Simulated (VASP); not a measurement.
# Pb (Fd-3m) in VASP: a series of runs, part 2 of 2

VASP 6.6.1. The steps go on from the part before.

## 3. Single point, r2SCAN

This run uses another cell than the first one, of 35.48 Å³/atom.

POSCAR reads:

```
Pb
1.0
    0.0000000000      3.2858725824      3.2858725824
    3.2858725824      0.0000000000      3.2858725824
    3.2858725824      3.2858725824      0.0000000000
Pb
2
Direct
    0.5000000000      0.5000000000      0.5000000000
    0.7500000000      0.7500000000      0.7500000000
```

INCAR.step1 reads:

```
PREC = Accurate
ENCUT = 550
ISMEAR = 0
SIGMA = 0.1
LREAL = F
LASPH = T
NELM = 120
NBANDS = 21
GGA = PE
ALGO = Normal
EDIFF = 1E-5
LWAVE = T
LCHARG = F
GGA_COMPAT = F
```

INCAR.step2 reads:

```
PREC = Accurate
ENCUT = 550
EDIFF = 1E-6
ISMEAR = 0
SIGMA = 0.1
LREAL = F
LASPH = T
NELM = 120
ALGO = Normal
ISIF = 2
LWAVE = F
LCHARG = F
METAGGA = R2SCAN
LMIXTAU = T
NBANDS = 21
ISTART = 1
GGA_COMPAT = F
```

KPOINTS reads:

```
Automatic mesh
0
Gamma
  6 6 6
```

Potentials or basis: VASP PAW PBE potentials, release 64 (Pb_d).

On the command line:

```
$ cat potpaw_PBE.64/Pb_d/POTCAR > POTCAR
$ cp INCAR.step1 INCAR
$ mpirun -np 1 vasp_std > vasp.out
$ cp INCAR.step2 INCAR
$ mpirun -np 1 vasp_std > vasp.out
```

OUTCAR:

```text
PREC = Accurate
   ENCUT = 550
   EDIFF = 1E-6
   ISMEAR = 0
   LREAL = F
   LASPH = T
   NELM = 120
   ISIF = 2
   METAGGA = R2SCAN
   ISTART = 1

 ion  position               nearest neighbor table
   1  0.500  0.500  0.500-   2 2.85   2 2.85   2 2.85   2 2.85
   2  0.750  0.750  0.750-   1 2.85   1 2.85   1 2.85   1 2.85

  LATTYP: Found a face centered cubic cell.
 ALAT       =     6.5717451648

  Lattice vectors:

 A1 = (   0.0000000000,   3.2858725824,   3.2858725824)
 A2 = (   3.2858725824,   0.0000000000,   3.2858725824)
 A3 = (   3.2858725824,   3.2858725824,   0.0000000000)

Analysis of symmetry for initial positions (statically):
=====================================================================
 Subroutine PRICEL returns:
 Original cell was already a primitive cell.

 Routine SETGRP: Setting up the symmetry group for a
 face centered cubic supercell.

 Subroutine GETGRP returns: Found 48 space group operations
 (whereof 24 operations were pure point group operations)
 out of a pool of 48 trial point group operations.
[... 150 lines left out ...]
  ext. energy  EPLUGINS =         0.00000000
  ---------------------------------------------------
  free energy    TOTEN  =      -111.91483257 eV

  energy without entropy =     -111.91043433  energy(sigma->0) =     -111.91263345

 E-fermi :   5.4633     XC(G=0):  -9.7137

 val. band max:        5.2810430589   @ k =  -0.1667   0.1667   0.0000
 cond. band min:       5.4879203031   @ k =   0.1667   0.0000   0.0000
 fundamental gap:      0.2068772443
 Fermi energy:         5.4633257145

 k-point     1 :       0.0000    0.0000    0.0000
  band No.  band energies     occupation
      1     -12.5909      2.00000
      2     -12.5909      2.00000
      3     -12.5909      2.00000
      4     -12.4836      2.00000
      5     -12.4836      2.00000
      6     -11.8476      2.00000
[... 373 lines left out ...]
     20      15.5253      0.00000
     21      16.5012      0.00000

------------------------ aborting loop because EDIFF is reached ----------------------------------------

  FORCE on cell =-STRESS in cart. coord.  units (eV):
  Direction    XX          YY          ZZ          XY          YZ          ZX
  --------------------------------------------------------------------------------------
  -------------------------------------------------------------------------------------
  Total        3.4464834      3.4464834      3.4464834      0.0000000      0.0000000      0.0000000
  in kB       77.8224001     77.8224001     77.8224001      0.0000000      0.0000000      0.0000000
  external PRESSURE =      77.8224001 kB  Pullay stress =       0.0000000 kB

 VOLUME and BASIS-vectors are now :
 -----------------------------------------------------------------------------
  energy-cutoff  :      550.00
  volume of cell :       70.95
      direct lattice vectors                 reciprocal lattice vectors
     0.000000000  3.285872582  3.285872582    -0.152166582  0.152166582  0.152166582
     3.285872582  0.000000000  3.285872582     0.152166582 -0.152166582  0.152166582
     3.285872582  3.285872582  0.000000000     0.152166582  0.152166582 -0.152166582

 POSITION                                       TOTAL-FORCE (eV/Angst)
 -----------------------------------------------------------------------------------
      3.28587      3.28587      3.28587        -0.000000     -0.000000     -0.000000
      4.92881      4.92881      4.92881         0.000000      0.000000      0.000000
 -----------------------------------------------------------------------------------
    total drift:                                0.000000      0.000000      0.000000

  FREE ENERGIE OF THE ION-ELECTRON SYSTEM (eV)
  ---------------------------------------------------
  free  energy   TOTEN  =      -111.9148325748 eV

  energy  without entropy=     -111.9104343296  energy(sigma->0) =     -111.91263345
```

OSZICAR.step1:

```text
N       E                     dE             d eps       ncg     rms          rms(c)
DAV:   1     0.309535472040E+03    0.30954E+03   -0.14488E+04   672   0.161E+03
DAV:   2     0.164922408585E+02   -0.29304E+03   -0.28684E+03   692   0.414E+02
DAV:   3    -0.543645837856E+01   -0.21929E+02   -0.21708E+02   810   0.142E+02
DAV:   4    -0.620060692421E+01   -0.76415E+00   -0.76364E+00   762   0.304E+01
DAV:   5    -0.624178436303E+01   -0.41177E-01   -0.41177E-01   956   0.654E+00    0.184E+00
DAV:   6    -0.620638456740E+01    0.35400E-01   -0.37054E-02  1011   0.248E+00    0.105E+00
DAV:   7    -0.619165249394E+01    0.14732E-01   -0.36181E-02   925   0.252E+00    0.172E-01
DAV:   8    -0.619299320817E+01   -0.13407E-02   -0.59024E-03   793   0.916E-01    0.406E-02
DAV:   9    -0.619315622425E+01   -0.16302E-03   -0.49684E-04   802   0.331E-01    0.281E-02
DAV:  10    -0.619319237022E+01   -0.36146E-04   -0.90360E-05   741   0.942E-02    0.491E-03
DAV:  11    -0.619319570400E+01   -0.33338E-05   -0.73780E-06   683   0.267E-02
   1 F= -.61931957E+01 E0= -.61904963E+01  d E =-.539890E-02
```

Run time: 73 s. Hardware: 1 thread of Intel Xeon 8259CL, shared host; peak memory 0.22 GiB.

What came out:

```
Free energy            : -111.9148 eV
Pressure               : 7.8 GPa
Band gap on the k mesh : zero (bands 14 and 15 overlap by 1.25 eV)
```

Caveat: the cell stands under pressure; the PAW data sets were made with another functional, which shifts forces and pressure a little; spin-orbit coupling is left out, which moves the levels of the heavy elements.

## 4. Relaxation of cell and atoms, r2SCAN

This run uses another cell than the first one, of 35.48 Å³/atom.

POSCAR is that of step 3.

INCAR.step1: that of step 3 with these lines changed.

```diff
@@ -7,3 +7,2 @@
 NELM = 120
-NBANDS = 21
 GGA = PE
@@ -14 +13,6 @@
 GGA_COMPAT = F
+IBRION = 2
+ISIF = 3
+EDIFFG = -0.005
+NELMIN = 4
+NSW = 100
```

INCAR.step2 reads:

```
PREC = Accurate
ENCUT = 550
EDIFF = 1E-7
ISMEAR = 0
SIGMA = 0.1
LREAL = F
LASPH = T
NELM = 120
ALGO = Normal
ISIF = 3
LWAVE = F
LCHARG = F
METAGGA = R2SCAN
LMIXTAU = T
IBRION = 2
NSW = 90
EDIFFG = -0.04
ISTART = 1
GGA_COMPAT = F
NELMIN = 4
```

KPOINTS reads:

```
regular mesh
0
Gamma
  4 4 4
```

On the command line:

```
$ cat potpaw_PBE.64/Pb_d/POTCAR > POTCAR
$ cp INCAR.step1 INCAR
$ mpirun -np 1 vasp_std > vasp.out
$ cp INCAR.step2 INCAR
$ mpirun -np 1 vasp_std > vasp.out
```

Run time: 2.7 min. Hardware: 1 thread of Intel Xeon 8259CL, shared host; peak memory 0.22 GiB.

Results (log left out):

| Quantity | Value |
| --- | --- |
| Free energy | -112.0542 eV |
| Relaxed volume | 42.97 Å³/atom |
| Relaxed cell | a = 4.954 Å, b = 4.954 Å, c = 4.954 Å, α = 60.00°, β = 60.00°, γ = 60.00° |
| Space group after relaxing (to 0.1 Å) | Fd-3m (No. 227) |
| Energy gained by relaxing | 166.5 meV/atom |
| Ionic steps | 3 |
| Pressure after relaxing | 0.1 GPa |
| Band gap on the k mesh | zero (bands 14 and 15 overlap by 1.11 eV) |

Step by step:
```csv
step,energy change (eV),largest force (eV/Å),pressure (GPa),volume (Å³)
1,0.0000,0.0000,8.36,70.95
2,-0.3049,0.0000,-1.54,91.72
3,-0.3331,0.0000,0.07,85.95
```

Final structure:
```xyz
2
Lattice="0.0000 3.5027 3.5027 3.5027 0.0000 3.5027 3.5027 3.5027 0.0000" Properties=species:S:1:pos:R:3 pbc="T T T"
Pb    3.5027    3.5027    3.5027
Pb    5.2541    5.2541    5.2541
```

Levels at points of the mesh, in eV from the Fermi level:
```csv
k point,band 11,band 12,band 13,band 14,band 15,band 16,band 17,band 18
"(0.00, 0.00, 0.00)",-10.98,-3.86,0.69,0.69,0.69,2.84,2.84,2.84
"(0.50, 0.00, 0.00)",-9.66,-6.94,-0.57,-0.42,-0.42,3.99,3.99,6.08
"(0.50, 0.50, 0.00)",-8.36,-8.36,-1.61,-1.61,1.34,1.34,7.56,7.56
```

Caveat: the k points lie up to 0.39 Å⁻¹ apart in the final cell, too coarse for converged energies and pressures of a metal; the volume moved by over 15 % at a fixed basis, so the end points are rough; the PAW data sets were made with another functional, which shifts forces and pressure a little; spin-orbit coupling is left out, which moves the levels of the heavy elements.

## 5. Overview

| task | cell | k mesh | gap on the mesh (eV) | pressure (GPa) |
| --- | --- | --- | --- | --- |
| single point | a = 4.956 Å, angles 60.0°, 2 atoms | 4 × 4 × 4 | none | 0.0 |
| single point | a = 4.647 Å, angles 60.0°, 2 atoms | 6 × 6 × 6 | none | 7.8 |
| relaxation of cell and atoms | relaxed from a = 4.647 Å, angles 60.0°, 2 atoms | 4 × 4 × 4 | none | 0.1 |

Alike in all rows: level r2SCAN; potentials or basis VASP PAW PBE potentials, release 64 (Pb_d); no spin polarisation; cutoff (eV) 550; smearing gaussian 0.1 eV.

Caveats: some runs use coarse meshes; the PAW data sets were made with another functional, which shifts forces and pressure a little; spin-orbit coupling is left out, which moves the levels of the heavy elements; the cell stands under pressure (at least some runs); the volume moved by over 15 % at a fixed basis, so the end points are rough (at least some runs).

Total energies depend on the potentials used, so only differences within one code and one set of settings carry meaning.

The gap in the log of VASP goes by the Fermi energy; the results here count the filled bands.